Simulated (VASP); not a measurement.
# TaTl3P2 (P4/mmm) in VASP: single point with PBE

Aim: the single point of TaTl3P2 with PBE.

Program: VASP 6.6.1. These are calculated values, not measurements. Logs are shortened: lines on timing, memory, paths and dates and some standing lists are left out, and cuts for length are marked.

### Step 1. The cell of the first run

It takes space group P4/mmm (No. 123, tetragonal). The conventional cell has a = 6.119 Å, b = 6.119 Å, c = 4.832 Å, α = 90.00°, β = 90.00°, γ = 90.00°. Within 3.2 Å of Ta (site symmetry 4/mmm) lie 2 P at 2.42 Å and 4 Tl at 3.06 Å. Tl (site symmetry mmm) has 2 Ta at 3.06 Å and 2 Tl at 3.06 Å and 8 P at 3.90 Å within 4.0 Å. Tl (site symmetry 4/mmm) has 2 P at 2.42 Å and 4 Tl at 3.06 Å within 3.2 Å. Within 3.2 Å of P (site symmetry 4/mmm) lie 2 Ta at 2.42 Å. Within 3.2 Å of P (site symmetry 4/mmm) lie 2 Tl at 2.42 Å.

The cell was generated, and may not be a known phase.

### Step 2. Single point, PBE

File INCAR:

```
SYSTEM = TaTl3P2
ALGO = Normal
EDIFF = 1E-6
ENCUT = 500
GGA = PE
GGA_COMPAT = .False.
ISIF = 2
ISMEAR = 0
LASPH = .True.
LCHARG = .False.
LREAL = .False.
LWAVE = .False.
NBANDS = 39
NELM = 120
PREC = Accurate
SIGMA = 0.2
```

File KPOINTS:

```
k-points
0
Gamma
  3 3 4
  0 0 0
```

File POSCAR:

```
TaTl3P2
1.0
    6.1192276597      0.0000000000      0.0000000000
    0.0000000000      6.1192276597      0.0000000000
    0.0000000000      0.0000000000      4.8324667994
Ta Tl P
1 3 2
Direct
    0.0000000000      0.0000000000      0.0000000000
    0.5000000000      0.0000000000      0.0000000000
    0.0000000000      0.5000000000      0.0000000000
    0.5000000000      0.5000000000      0.0000000000
    0.0000000000      0.0000000000      0.5000000000
    0.5000000000      0.5000000000      0.5000000000
```

Potentials or basis: VASP PAW PBE potentials, release 64 (Ta_pv, Tl_d, P).

Command:

```sh
> cat potpaw_PBE.64/Ta_pv/POTCAR potpaw_PBE.64/Tl_d/POTCAR potpaw_PBE.64/P/POTCAR > POTCAR
> mpirun -np 1 vasp_std > vasp.out
```

OUTCAR:

```text
SYSTEM = TaTl3P2
   EDIFF = 1E-6
   ENCUT = 500
   GGA = PE
   ISIF = 2
   ISMEAR = 0
   LASPH = .True.
   LREAL = .False.
   NELM = 120
   PREC = Accurate

 ion  position               nearest neighbor table
   1  0.000  0.000  0.000-   5 2.42   5 2.42   2 3.06   3 3.06   3 3.06   2 3.06
   2  0.500  0.000  0.000-   1 3.06   4 3.06   4 3.06   1 3.06
   3  0.000  0.500  0.000-   1 3.06   4 3.06   1 3.06   4 3.06
   4  0.500  0.500  0.000-   6 2.42   6 2.42   2 3.06   3 3.06   2 3.06   3 3.06
   5  0.000  0.000  0.500-   1 2.42   1 2.42
   6  0.500  0.500  0.500-   4 2.42   4 2.42

  LATTYP: Found a simple tetragonal cell.
 ALAT       =     6.1192276597
 C/A-ratio  =     0.7897184201

  Lattice vectors:

 A1 = (   6.1192276597,   0.0000000000,   0.0000000000)
 A2 = (   0.0000000000,   6.1192276597,   0.0000000000)
 A3 = (   0.0000000000,   0.0000000000,   4.8324667994)

Analysis of symmetry for initial positions (statically):
=====================================================================
 Subroutine PRICEL returns:
 Original cell was already a primitive cell.

 Routine SETGRP: Setting up the symmetry group for a
 simple tetragonal supercell.

 Subroutine GETGRP returns: Found 16 space group operations
 (whereof 16 operations were pure point group operations)
 out of a pool of 16 trial point group operations.

The static configuration has the point symmetry D_4h.

Analysis of symmetry for dynamics (positions and initial velocities):
=====================================================================
 Subroutine PRICEL returns:
 Original cell was already a primitive cell.

 Routine SETGRP: Setting up the symmetry group for a
 simple tetragonal supercell.

 Subroutine GETGRP returns: Found 16 space group operations
 (whereof 16 operations were pure point group operations)
 out of a pool of 16 trial point group operations.

The dynamic configuration has the point symmetry D_4h.

 Subroutine INISYM returns: Found 16 space group operations
 (whereof 16 operations are pure point group operations),
 and found     1 'primitive' translations

----------------------------------------------------------------------------------------

                                     Primitive cell

  volume of cell :     180.9515

  direct lattice vectors                    reciprocal lattice vectors
     6.119227660  0.000000000  0.000000000     0.163419316  0.000000000  0.000000000
     0.000000000  6.119227660  0.000000000     0.000000000  0.163419316  0.000000000
     0.000000000  0.000000000  4.832466799     0.000000000  0.000000000  0.206933651

  length of vectors
     6.119227660  6.119227660  4.832466799     0.163419316  0.163419316  0.206933651

  position of ions in fractional coordinates (direct lattice)
     0.000000000  0.000000000  0.000000000
     0.500000000  0.000000000  0.000000000
     0.000000000  0.500000000  0.000000000
     0.500000000  0.500000000  0.000000000
     0.000000000  0.000000000  0.500000000
     0.500000000  0.500000000  0.500000000

  ion indices of the primitive-cell ions
   primitive index   ion index
                 1           1
                 2           2
                 3           3
                 4           4
                 5           5
                 6           6

----------------------------------------------------------------------------------------

 KPOINTS: k-points

Automatic generation of k-mesh.
 Grid dimensions read from file:
 generate k-points for:    3    3    4

 Generating k-lattice:

  Cartesian coordinates                     Fractional coordinates (reciprocal lattice)
     0.054473105  0.000000000  0.000000000     0.333333333  0.000000000  0.000000000
     0.000000000  0.054473105  0.000000000     0.000000000  0.333333333  0.000000000
     0.000000000  0.000000000  0.051733413     0.000000000  0.000000000  0.250000000

  Length of vectors
     0.054473105  0.054473105  0.051733413

  Shift w.r.t. Gamma in fractional coordinates (k-lattice)
     0.000000000  0.000000000  0.000000000

 Subroutine IBZKPT returns following result:
 ===========================================

 Found      9 irreducible k-points:

 Following reciprocal coordinates:
            Coordinates               Weight
  0.000000  0.000000  0.000000      1.000000
  0.333333  0.000000  0.000000      4.000000
  0.333333  0.333333  0.000000      4.000000
  0.000000  0.000000  0.250000      2.000000
  0.333333  0.000000  0.250000      8.000000
  0.333333  0.333333  0.250000      8.000000
  0.000000  0.000000  0.500000      1.000000
  0.333333  0.000000  0.500000      4.000000
  0.333333  0.333333  0.500000      4.000000
   k-points           NKPTS =      9   k-points in BZ     NKDIM =      9   number of bands    NBANDS=     39
   number of dos      NEDOS =    301   number of ions     NIONS =      6
   total plane-waves  NPLWV =  82944
   dimension x,y,z NGX =    48 NGY =   48 NGZ =   36
   dimension x,y,z NGXF=    96 NGYF=   96 NGZF=   72
   ions per type =               1   3   2
   NGX,Y,Z   is equivalent  to a cutoff of  13.04, 13.04, 12.38 a.u.
   NGXF,Y,Z  is equivalent  to a cutoff of  26.08, 26.08, 24.77 a.u.
 SYSTEM =  TaTl3P2
   PREC   = accura    normal or accurate (medium, high low for compatibility)
   ISTART =      0    job   : 0-new  1-cont  2-samecut
   ICHARG =      2    charge: 1-file 2-atom 10-const
   ISPIN  =      1    spin polarized calculation?
   LNONCOLLINEAR =      F non collinear calculations
   LSORBIT =      F    spin-orbit coupling
   LASPH  =      T    aspherical Exc in radial PAW
   ENCUT  =  500.0 eV  36.75 Ry    6.06 a.u.  11.16 11.16  8.81*2*pi/ulx,y,z
   NELM   =    120;   NELMIN=  2; NELMDL= -5     # of ELM steps
   EDIFF  = 0.1E-05   stopping-criterion for ELM
   LREAL  =      F    real-space projection
   EDIFFG = 0.1E-04   stopping-criterion for IOM
   NSW    =      0    number of steps for IOM
   IBRION =     -1    ionic relax: 0-MD 1-quasi-New 2-CG
   NFREE  =      0    steps in history (QN), initial steepest desc. (CG)
   ISIF   =      2    stress and relaxation
   ISYM   =      2    0-nonsym 1-usesym 2-fastsym
   POTIM  = 0.5000    time-step for ionic-motion
   TEBEG  =    0.0;   TEEND  =   0.0 temperature during run
   PSTRESS=    0.0 pullay stress
   NELECT =      60.0000    total number of electrons
   NUPDOWN=      -1.0000    fix difference up-down
   EMIN   =  10.00;   EMAX   =-10.00  energy-range for DOS
   EFERMI =   0.00;   METHOD = LEGACY
   ISMEAR =     0;   SIGMA  =   0.20  broadening in eV -4-tet -1-fermi 0-gaus
   EFERMI_NEDOS =   21; number of points for ismear=-14 and -15
   IALGO  =     38    algorithm
   IMIX   =      4    mixing-type and parameters
     AMIX     =   0.40;   BMIX     =  1.00
     AMIX_MAG =   1.60;   BMIX_MAG =  1.00
  volume/ion in A,a.u.               =      30.16       203.52
  Fermi-wavevector in a.u.,A,eV,Ry     =   1.133108  2.141263 17.468972  1.283933
  Thomas-Fermi vector in A             =   2.269810
   LORBIT       =      0    0 simple, 1 ext, 2 COOP (PROOUT), +10 PAW based schemes
   GGA     = PE    functional components
   LHFCALC =     F    Hartree Fock is set to
   AEXX    =    0.0000 exact exchange contribution
   IVDW    =     0    specifies the selected vdW correction
   LEPSILON=     F    determine dielectric tensor
   LRPA    =     F    only Hartree local field effects (RPA)
 non-spin polarized calculation
 Gauss-broadening in eV      SIGMA  =   0.20
  energy-cutoff  :      500.00
  volume of cell :      180.95
 maximum number of plane-waves:      4606
 NGX is ok and might be reduce to    48

 number of electron      60.0000001 magnetization

 Free energy of the ion-electron system (eV)
  ---------------------------------------------------
  ext. energy  EPLUGINS =         0.00000000
  ---------------------------------------------------
  free energy    TOTEN  =       -24.79247329 eV

  energy without entropy =      -24.68339914  energy(sigma->0) =      -24.73793621

 E-fermi :   3.8221     XC(G=0):  -9.1257

 val. band max:        3.8115704670   @ k =   0.3333   0.3333   0.0000
 cond. band min:       3.8292819954   @ k =   0.3333   0.0000   0.0000
 fundamental gap:      0.0177115283
 Fermi energy:         3.8221158385

 k-point     1 :       0.0000    0.0000    0.0000
  band No.  band energies     occupation
      1     -31.0523      2.00000
      2     -31.0523      2.00000
      3     -30.8378      2.00000
      4      -9.4552      2.00000
      5      -8.6779      2.00000
      6      -8.2837      2.00000
[... 31 lines left out ...]
     38       7.1071      0.00000
     39       7.4934      0.00000

 k-point     2 :       0.3333    0.0000    0.0000
  band No.  band energies     occupation
      1     -31.0533      2.00000
      2     -31.0523      2.00000
      3     -30.8378      2.00000
      4      -9.4506      2.00000
      5      -8.5747      2.00000
      6      -8.2827      2.00000
[... 31 lines left out ...]
     38       7.1923      0.00000
     39       7.5678      0.00000

 k-point     3 :       0.3333    0.3333    0.0000
  band No.  band energies     occupation
      1     -31.0533      2.00000
      2     -31.0533      2.00000
      3     -30.8378      2.00000
      4      -9.4460      2.00000
      5      -8.4019      2.00000
      6      -8.2312      2.00000
[... 31 lines left out ...]
     38       7.6867      0.00000
     39       7.7104      0.00000

 k-point     4 :       0.0000    0.0000    0.2500
  band No.  band energies     occupation
      1     -31.0522      2.00000
      2     -31.0522      2.00000
      3     -30.8414      2.00000
      4      -9.2009      2.00000
      5      -8.6772      2.00000
      6      -8.3008      2.00000
[... 31 lines left out ...]
     38       6.6299      0.00000
     39       7.1763      0.00000
[... 124 lines left out ...]
     38       7.5446      0.00000
     39       7.5446      0.00000

 k-point     8 :       0.3333    0.0000    0.5000
  band No.  band energies     occupation
      1     -31.0531      2.00000
      2     -31.0521      2.00000
      3     -30.8451      2.00000
      4      -8.8933      2.00000
      5      -8.5531      2.00000
      6      -8.3164      2.00000
[... 31 lines left out ...]
     38       7.5211      0.00000
     39       8.5197      0.00000

 k-point     9 :       0.3333    0.3333    0.5000
  band No.  band energies     occupation
      1     -31.0532      2.00000
      2     -31.0531      2.00000
      3     -30.8451      2.00000
      4      -8.8602      2.00000
      5      -8.4003      2.00000
      6      -8.2638      2.00000
[... 31 lines left out ...]
     38       8.3347      0.00000
     39       8.6908      0.00000

------------------------ aborting loop because EDIFF is reached ----------------------------------------

  FORCE on cell =-STRESS in cart. coord.  units (eV):
  Direction    XX          YY          ZZ          XY          YZ          ZX
  --------------------------------------------------------------------------------------
  -------------------------------------------------------------------------------------
  Total       -0.0243787     -0.0243787     -0.1241275      0.0000000     -0.0000000     -0.0000000
  in kB       -0.2158535     -0.2158535     -1.0990479      0.0000000     -0.0000000     -0.0000000
  external PRESSURE =      -0.5102516 kB  Pullay stress =       0.0000000 kB

 VOLUME and BASIS-vectors are now :
 -----------------------------------------------------------------------------
  energy-cutoff  :      500.00
  volume of cell :      180.95
      direct lattice vectors                 reciprocal lattice vectors
     6.119227660  0.000000000  0.000000000     0.163419316  0.000000000  0.000000000
     0.000000000  6.119227660  0.000000000     0.000000000  0.163419316  0.000000000
     0.000000000  0.000000000  4.832466799     0.000000000  0.000000000  0.206933651

 POSITION                                       TOTAL-FORCE (eV/Angst)
 -----------------------------------------------------------------------------------
      0.00000      0.00000      0.00000         0.000000      0.000000      0.000000
      3.05961      0.00000      0.00000         0.000000      0.000000      0.000000
      0.00000      3.05961      0.00000         0.000000      0.000000      0.000000
      3.05961      3.05961      0.00000         0.000000      0.000000      0.000000
      0.00000      0.00000      2.41623         0.000000      0.000000      0.000000
      3.05961      3.05961      2.41623         0.000000      0.000000      0.000000
 -----------------------------------------------------------------------------------
    total drift:                                0.000000      0.000000      0.000000

  FREE ENERGIE OF THE ION-ELECTRON SYSTEM (eV)
  ---------------------------------------------------
  free  energy   TOTEN  =       -24.7924732868 eV

  energy  without entropy=      -24.6833991364  energy(sigma->0) =      -24.73793621
```

Wall time 1.7 min (1 thread of Intel Xeon 8481C, shared host); peak memory 0.29 GiB.

What came out:

| Item | Value |
| --- | --- |
| Free energy | -24.7925 eV |
| Pressure | -0.1 GPa |
| Band gap on the k mesh | zero (bands 30 and 31 overlap by 0.39 eV) |

Stress tensor (GPa, compression positive):
```
-0.02  0.00  0.00
 0.00 -0.02  0.00
 0.00  0.00 -0.11
```

Levels at points of the mesh, in eV from the Fermi level:
| k point | band 28 | band 29 | band 30 | band 31 | band 32 | band 33 |
| --- | --- | --- | --- | --- | --- | --- |
| (0.00, 0.00, 0.00) | -0.87 | -0.87 | 0.30 | 0.30 | 0.50 | 1.37 |
| (0.00, 0.00, 0.50) | -1.60 | -0.29 | -0.29 | 0.61 | 1.09 | 1.39 |

Caveat: spin-orbit coupling is left out, which moves the levels of the heavy elements.
